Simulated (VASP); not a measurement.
# Hf (Im-3m) in VASP: notebook

The runs below take Hf through relaxation of cell and atoms, with PBEsol.

All numbers are computed with VASP 6.6.1; they aren't measurements. Logs are shortened: lines on timing, memory, paths and dates and some standing lists are left out, and cuts for length are marked.

## (1) The cell of the first run

The structure is cubic, space group Im-3m (No. 229). Conventional cell: a = 3.166 Å, b = 3.166 Å, c = 3.166 Å, α = 90.00°, β = 90.00°, γ = 90.00°. Hf (site symmetry m-3m) has 14 Hf at 2.74 to 3.17 Å within 3.6 Å.

This isn't the form of Hf at room conditions, which is hcp.

## (2) Relaxation of cell and atoms, PBEsol, target pressure 30 GPa, at which the enthalpy is minimised

The input, INCAR:

```
SYSTEM = Hf
ALGO = Normal ; EDIFF = 1E-7
EDIFFG = -0.004 ; ENCUT = 500
GGA = PS ; GGA_COMPAT = .FALSE.
IBRION = 2 ; ISIF = 3
ISMEAR = 0 ; LASPH = .TRUE.
LCHARG = .FALSE. ; LREAL = .FALSE.
LWAVE = .FALSE. ; NELM = 120
NELMIN = 4 ; NSW = 70
PREC = Accurate ; PSTRESS = 300.0
SIGMA = 0.1
```

The input, KPOINTS:

```
k-points
0
G
  18 18 18
  0 0 0
```

The input, POSCAR:

```
Hf
1.0
   -1.5830336254      1.5830336254      1.5830336254
    1.5830336254     -1.5830336254      1.5830336254
    1.5830336254      1.5830336254     -1.5830336254
Hf
1
Direct
    0.0000000000      0.0000000000      0.0000000000
```

Potentials or basis: VASP PAW PBE potentials, release 64 (Hf_pv).

Started as:

```bash
cat potpaw_PBE.64/Hf_pv/POTCAR > POTCAR
mpirun -np 1 vasp_std > vasp.out
```

OUTCAR:

```text
SYSTEM = Hf
   EDIFF = 1E-7
   EDIFFG = -0.004
   ENCUT = 500
   GGA = PS
   IBRION = 2
   ISIF = 3
   ISMEAR = 0
   LASPH = .TRUE.
   LREAL = .FALSE.
   NELM = 120
   NELMIN = 4
   NSW = 70
   PREC = Accurate
   PSTRESS = 300.0

 ion  position               nearest neighbor table
   1  0.000  0.000  0.000-

  LATTYP: Found a body centered cubic cell.
 ALAT       =     3.1660672508

  Lattice vectors:

 A1 = (  -1.5830336254,   1.5830336254,   1.5830336254)
 A2 = (   1.5830336254,  -1.5830336254,   1.5830336254)
 A3 = (   1.5830336254,   1.5830336254,  -1.5830336254)

Analysis of symmetry for initial positions (statically):
=====================================================================
 Subroutine PRICEL returns:
 Original cell was already a primitive cell.

 Routine SETGRP: Setting up the symmetry group for a
 body centered cubic supercell.

 Subroutine GETGRP returns: Found 48 space group operations
 (whereof 48 operations were pure point group operations)
 out of a pool of 48 trial point group operations.

The static configuration has the point symmetry O_h .

Analysis of symmetry for dynamics (positions and initial velocities):
=====================================================================
 Subroutine PRICEL returns:
 Original cell was already a primitive cell.

 Routine SETGRP: Setting up the symmetry group for a
 body centered cubic supercell.

 Subroutine GETGRP returns: Found 48 space group operations
 (whereof 48 operations were pure point group operations)
 out of a pool of 48 trial point group operations.

The dynamic configuration has the point symmetry O_h .

 Subroutine INISYM returns: Found 48 space group operations
 (whereof 48 operations are pure point group operations),
 and found     1 'primitive' translations

----------------------------------------------------------------------------------------

                                     Primitive cell

  volume of cell :      15.8683

  direct lattice vectors                    reciprocal lattice vectors
    -1.583033625  1.583033625  1.583033625     0.000000000  0.315849261  0.315849261
     1.583033625 -1.583033625  1.583033625     0.315849261  0.000000000  0.315849261
     1.583033625  1.583033625 -1.583033625     0.315849261  0.315849261  0.000000000

  length of vectors
     2.741894669  2.741894669  2.741894669     0.446678308  0.446678308  0.446678308

  position of ions in fractional coordinates (direct lattice)
     0.000000000  0.000000000  0.000000000

  ion indices of the primitive-cell ions
   primitive index   ion index
                 1           1

----------------------------------------------------------------------------------------

 KPOINTS: k-points

Automatic generation of k-mesh.
 Grid dimensions read from file:
 generate k-points for:   18   18   18

 Generating k-lattice:

  Cartesian coordinates                     Fractional coordinates (reciprocal lattice)
     0.000000000  0.017547181  0.017547181     0.055555556  0.000000000  0.000000000
     0.017547181  0.000000000  0.017547181     0.000000000  0.055555556  0.000000000
     0.017547181  0.017547181  0.000000000     0.000000000  0.000000000  0.055555556

  Length of vectors
     0.024815462  0.024815462  0.024815462

  Shift w.r.t. Gamma in fractional coordinates (k-lattice)
     0.000000000  0.000000000  0.000000000

 Subroutine IBZKPT returns following result:
 ===========================================

 Found    195 irreducible k-points:

 Following reciprocal coordinates:
            Coordinates               Weight
  0.000000  0.000000  0.000000      1.000000
  0.055556  0.000000  0.000000     12.000000
  0.111111  0.000000  0.000000     12.000000
  0.166667  0.000000  0.000000     12.000000
  0.222222  0.000000  0.000000     12.000000
  0.277778  0.000000  0.000000     12.000000
[... 16 lines left out ...]
  0.333333  0.111111 -0.000000     48.000000
  0.388889  0.111111  0.000000     48.000000
 [... further k-points ...]
   k-points           NKPTS =    195   k-points in BZ     NKDIM =    195   number of bands    NBANDS=      9
   number of dos      NEDOS =    301   number of ions     NIONS =      1
   total plane-waves  NPLWV =   8000
   dimension x,y,z NGX =    20 NGY =   20 NGZ =   20
   dimension x,y,z NGXF=    40 NGYF=   40 NGZF=   40
   ions per type =               1
   NGX,Y,Z   is equivalent  to a cutoff of  12.13, 12.13, 12.13 a.u.
   NGXF,Y,Z  is equivalent  to a cutoff of  24.25, 24.25, 24.25 a.u.
 SYSTEM =  Hf
   PREC   = accura    normal or accurate (medium, high low for compatibility)
   ISTART =      0    job   : 0-new  1-cont  2-samecut
   ICHARG =      2    charge: 1-file 2-atom 10-const
   ISPIN  =      1    spin polarized calculation?
   LNONCOLLINEAR =      F non collinear calculations
   LSORBIT =      F    spin-orbit coupling
   LASPH  =      T    aspherical Exc in radial PAW
   ENCUT  =  500.0 eV  36.75 Ry    6.06 a.u.   5.00  5.00  5.00*2*pi/ulx,y,z
   NELM   =    120;   NELMIN=  4; NELMDL= -5     # of ELM steps
   EDIFF  = 0.1E-06   stopping-criterion for ELM
   LREAL  =      F    real-space projection
   EDIFFG = -.4E-02   stopping-criterion for IOM
   NSW    =     70    number of steps for IOM
   IBRION =      2    ionic relax: 0-MD 1-quasi-New 2-CG
   NFREE  =      1    steps in history (QN), initial steepest desc. (CG)
   ISIF   =      3    stress and relaxation
   ISYM   =      2    0-nonsym 1-usesym 2-fastsym
   POTIM  = 0.5000    time-step for ionic-motion
   TEBEG  =    0.0;   TEEND  =   0.0 temperature during run
   PSTRESS=  300.0 pullay stress
   NELECT =      10.0000    total number of electrons
   NUPDOWN=      -1.0000    fix difference up-down
   EMIN   =  10.00;   EMAX   =-10.00  energy-range for DOS
   EFERMI =   0.00;   METHOD = LEGACY
   ISMEAR =     0;   SIGMA  =   0.10  broadening in eV -4-tet -1-fermi 0-gaus
   EFERMI_NEDOS =   21; number of points for ismear=-14 and -15
   IALGO  =     38    algorithm
   IMIX   =      4    mixing-type and parameters
     AMIX     =   0.40;   BMIX     =  1.00
     AMIX_MAG =   1.60;   BMIX_MAG =  1.00
  volume/ion in A,a.u.               =      15.87       107.08
  Fermi-wavevector in a.u.,A,eV,Ry     =   1.403561  2.652346 26.803261  1.969984
  Thomas-Fermi vector in A             =   2.526211
   LORBIT       =      0    0 simple, 1 ext, 2 COOP (PROOUT), +10 PAW based schemes
   GGA     = PS    functional components
   LHFCALC =     F    Hartree Fock is set to
   AEXX    =    0.0000 exact exchange contribution
   IVDW    =     0    specifies the selected vdW correction
   LEPSILON=     F    determine dielectric tensor
   LRPA    =     F    only Hartree local field effects (RPA)
 conjugate gradient relaxation of ions
 non-spin polarized calculation
 Gauss-broadening in eV      SIGMA  =   0.10
  energy-cutoff  :      500.00
  volume of cell :       15.87
 maximum number of plane-waves:       418
   NGX =  9   NGY =  9   NGZ =  9

--------------------------------------- Ionic step        1  -------------------------------------------

 number of electron      10.0000000 magnetization

 number of electron       9.9999999 magnetization

 Free energy of the ion-electron system (eV)
  ---------------------------------------------------
  ext. energy  EPLUGINS =         0.00000000
  ---------------------------------------------------
  free energy    TOTEN  =        -9.66948829 eV

  energy without entropy =       -9.66589650  energy(sigma->0) =       -9.66769239

------------------------ aborting loop because EDIFF is reached ----------------------------------------

  FORCE on cell =-STRESS in cart. coord.  units (eV):
  Direction    XX          YY          ZZ          XY          YZ          ZX
  --------------------------------------------------------------------------------------
  -------------------------------------------------------------------------------------
  Total        4.9313437      4.9313437      4.9313437      0.0000000      0.0000000     -0.0000000
  in kB      497.9038040    497.9038040    497.9038040      0.0000000      0.0000000     -0.0000000
  external PRESSURE =     197.9038040 kB  Pullay stress =     300.0000000 kB
[... 90 lines left out ...]
  FREE ENERGIE OF THE ION-ELECTRON SYSTEM (eV)
  ---------------------------------------------------
  free  energy   TOTEN  =       -10.0370734238 eV

  energy  without entropy=      -10.0319441785  energy(sigma->0) =      -10.03450880

  enthalpy is  TOTEN    =        -6.7793003515 eV   P V=        3.2577730723

[... ionic steps 4 to 14 ...]

--------------------------------------- Ionic step       15  -------------------------------------------

 number of electron      10.0000003 magnetization

------------------------ aborting loop because EDIFF is reached ----------------------------------------

  FORCE on cell =-STRESS in cart. coord.  units (eV):
  Direction    XX          YY          ZZ          XY          YZ          ZX
  --------------------------------------------------------------------------------------
  -------------------------------------------------------------------------------------
  Total        3.2511424      3.2511424      3.2511424      0.0000000     -0.0000000      0.0000000
  in kB      301.6045813    301.6045813    301.6045813      0.0000000     -0.0000000      0.0000000
  external PRESSURE =       1.6045813 kB  Pullay stress =     300.0000000 kB
[... 59 lines left out ...]
  enthalpy is  TOTEN    =        -6.7797627988 eV   P V=        3.2346007068

--------------------------------------- Ionic step       17  -------------------------------------------

 number of electron      10.0000003 magnetization

 Free energy of the ion-electron system (eV)
  ---------------------------------------------------
  ext. energy  EPLUGINS =         0.00000000
  ---------------------------------------------------
  free energy    TOTEN  =       -10.01587671 eV

  energy without entropy =      -10.01084465  energy(sigma->0) =      -10.01336068

 E-fermi :   6.3017     XC(G=0): -12.6264

 val. band max:        6.2946669404   @ k =   0.2222   0.1667   0.0000
 cond. band min:       6.3218890353   @ k =   0.2222   0.2222   0.0000
 fundamental gap:      0.0272220949
 Fermi energy:         6.3016633774

 k-point     1 :       0.0000    0.0000    0.0000
  band No.  band energies     occupation
      1     -22.4710      2.00000
      2     -22.4710      2.00000
      3     -22.4710      2.00000
      4      -1.4864      2.00000
      5       7.9474      0.00000
      6       7.9474      0.00000
      7       7.9474      0.00000
      8      11.5544      0.00000
      9      11.5544      0.00000
[... 265 lines left out ...]
 k-point    24 :       0.3889    0.1111    0.0000
  band No.  band energies     occupation
      1     -24.2244      2.00000
      2     -23.1084      2.00000
      3     -22.5756      2.00000
      4       2.4810      2.00000
      5       5.3495      2.00000
      6       7.7803      0.00000
      7      11.3581      0.00000
      8      13.0014      0.00000
      9      16.3589      0.00000

 [... further k-points ...]

------------------------ aborting loop because EDIFF is reached ----------------------------------------

  FORCE on cell =-STRESS in cart. coord.  units (eV):
  Direction    XX          YY          ZZ          XY          YZ          ZX
  --------------------------------------------------------------------------------------
  -------------------------------------------------------------------------------------
  Total        3.2388083      3.2388083      3.2388083      0.0000000      0.0000000      0.0000000
  in kB      300.2500761    300.2500761    300.2500761      0.0000000      0.0000000      0.0000000
  external PRESSURE =       0.2500761 kB  Pullay stress =     300.0000000 kB
[... 16 lines left out ...]
  FREE ENERGIE OF THE ION-ELECTRON SYSTEM (eV)
  ---------------------------------------------------
  free  energy   TOTEN  =       -10.0158767093 eV

  energy  without entropy=      -10.0108446464  energy(sigma->0) =      -10.01336068

  enthalpy is  TOTEN    =        -6.7797659724 eV   P V=        3.2361107369

 reached required accuracy - stopping structural energy minimisation
```

Wall time 2.9 min (1 thread of Intel Xeon 8481C, shared host); peak memory 0.15 GiB.

Results:

```
Free energy                                                : -10.0159 eV
Relaxed volume                                             : 17.28 Å³/atom
Relaxed cell                                               : a = 2.821 Å, b = 2.821 Å, c = 2.821 Å, α = 109.47°, β = 109.47°, γ = 109.47°
Space group after relaxing (to 0.1 Å)                      : Im-3m (No. 229)
Energy change on relaxing (the run minimises the enthalpy) : -346.4 meV/atom
Ionic steps                                                : 17
Pressure after relaxing                                    : 30.0 GPa
Band gap on the k mesh                                     : zero (bands 5 and 6 overlap by 2.62 eV)
```

The path:
```tsv
step	energy change (eV)	largest force (eV/Å)	pressure (GPa)	volume (Å³)
1	0.0000	0.0000	49.79	15.87
2	-0.6637	0.0000	2.13	20.81
3	-0.3676	0.0000	28.71	17.40
4	-0.3484	0.0000	29.89	17.29
5	-0.3429	0.0000	30.21	17.26
6	-0.3430	0.0000	30.23	17.26
7	-0.3434	0.0000	30.21	17.27
8	-0.3434	0.0000	30.21	17.27
9	-0.3434	0.0000	30.20	17.27
10	-0.3434	0.0000	30.20	17.27
11	-0.3434	0.0000	30.20	17.27
12	-0.3435	0.0000	30.20	17.27
13	-0.3435	0.0000	30.19	17.27
14	-0.3437	0.0000	30.18	17.27
15	-0.3441	0.0000	30.16	17.27
16	-0.3449	0.0000	30.12	17.27
17	-0.3464	0.0000	30.03	17.28
```

Final structure:
```xyz
1
Lattice="-1.6287 1.6287 1.6287 1.6287 -1.6287 1.6287 1.6287 1.6287 -1.6287" Properties=species:S:1:pos:R:3 pbc="T T T"
Hf    0.0000    0.0000    0.0000
```

Levels at points of the mesh, in eV from the Fermi level:
| k point | band 2 | band 3 | band 4 | band 5 | band 6 | band 7 | band 8 | band 9 |
| --- | --- | --- | --- | --- | --- | --- | --- | --- |
| (0.00, 0.00, 0.00) | -28.77 | -28.77 | -7.79 | 1.65 | 1.65 | 1.65 | 5.25 | 5.25 |
| (0.50, 0.00, 0.00) | -29.35 | -28.80 | -4.30 | -1.10 | 2.48 | 5.29 | 6.57 | 10.18 |
| (0.50, 0.50, 0.50) | -30.03 | -30.03 | -3.91 | -3.91 | 8.93 | 8.93 | 8.93 | 9.68 |

Caveat: the cell is relaxed towards a set pressure, so the run minimises the enthalpy, not the energy; the PAW data sets were made with another functional, which shifts forces and pressure a little; spin-orbit coupling is left out, which moves the levels of the heavy elements.

## (3) Relaxation of cell and atoms, PBEsol, target pressure 75 GPa, at which the enthalpy is minimised

The input, INCAR:

```
PREC = Accurate
ENCUT = 500
EDIFF = 1E-7
ISMEAR = 0
SIGMA = 0.1
LREAL = False
LASPH = True
NELM = 120
ALGO = Normal
ISIF = 3
LWAVE = False
LCHARG = False
GGA = PS
IBRION = 2
NSW = 70
EDIFFG = -0.004
PSTRESS = 750.0
GGA_COMPAT = False
NELMIN = 4
```

The input, KPOINTS:

```
regular mesh
0
Gamma
  18 18 18
```

POSCAR is that of step 2.

Potentials or basis: VASP PAW PBE potentials, release 64 (Hf_pv).

Started as:

```bash
cat potpaw_PBE.64/Hf_pv/POTCAR > POTCAR
mpirun -np 1 vasp_std > vasp.out
```

It took 67 s on 1 thread of Intel Xeon 8481C, shared host; peak memory 0.16 GiB.

The run converged. Its results:

```
Free energy                                                : -9.1685 eV
Relaxed volume                                             : 14.57 Å³/atom
Relaxed cell                                               : a = 2.665 Å, b = 2.665 Å, c = 2.665 Å, α = 109.47°, β = 109.47°, γ = 109.47°
Space group after relaxing (to 0.1 Å)                      : Im-3m (No. 229)
Energy change on relaxing (the run minimises the enthalpy) : +501.0 meV/atom
Ionic steps                                                : 5
Pressure after relaxing                                    : 75.0 GPa
Band gap on the k mesh                                     : zero (bands 5 and 6 overlap by 2.89 eV)
```

The path:
```csv
step,energy change (eV),largest force (eV/Å),pressure (GPa),volume (Å³)
1,0.0000,0.0000,49.79,15.87
2,3.8038,0.0000,239.86,10.80
3,0.4418,0.0000,72.18,14.70
4,0.4866,0.0000,74.32,14.60
5,0.5010,0.0000,75.00,14.57
```

Final structure:
```cif
data_structure
_symmetry_space_group_name_H-M 'P 1'
_symmetry_Int_Tables_number 1
_cell_length_a 2.6650
_cell_length_b 2.6650
_cell_length_c 2.6650
_cell_angle_alpha 109.471
_cell_angle_beta 109.471
_cell_angle_gamma 109.471
_cell_volume 14.57
loop_
_atom_site_label
_atom_site_type_symbol
_atom_site_fract_x
_atom_site_fract_y
_atom_site_fract_z
_atom_site_occupancy
Hf1 Hf 0.00000 0.00000 0.00000 1
```

Levels at points of the mesh, in eV from the Fermi level:
| k point | band 1 | band 2 | band 3 | band 4 | band 5 | band 6 | band 7 | band 8 | band 9 |
| --- | --- | --- | --- | --- | --- | --- | --- | --- | --- |
| (0.00, 0.00, 0.00) | -28.09 | -28.09 | -28.09 | -8.05 | 1.67 | 1.67 | 1.67 | 5.89 | 5.89 |
| (0.50, 0.00, 0.00) | -31.12 | -29.01 | -28.15 | -5.03 | -1.65 | 3.99 | 6.17 | 7.64 | 12.22 |
| (0.50, 0.50, 0.50) | -30.09 | -30.09 | -30.09 | -5.05 | -5.05 | 10.59 | 10.59 | 10.59 | 11.84 |

Caveat: the cell is relaxed towards a set pressure, so the run minimises the enthalpy, not the energy; the PAW data sets were made with another functional, which shifts forces and pressure a little; spin-orbit coupling is left out, which moves the levels of the heavy elements.

The gap in the log of VASP goes by the Fermi energy; the results here count the filled bands.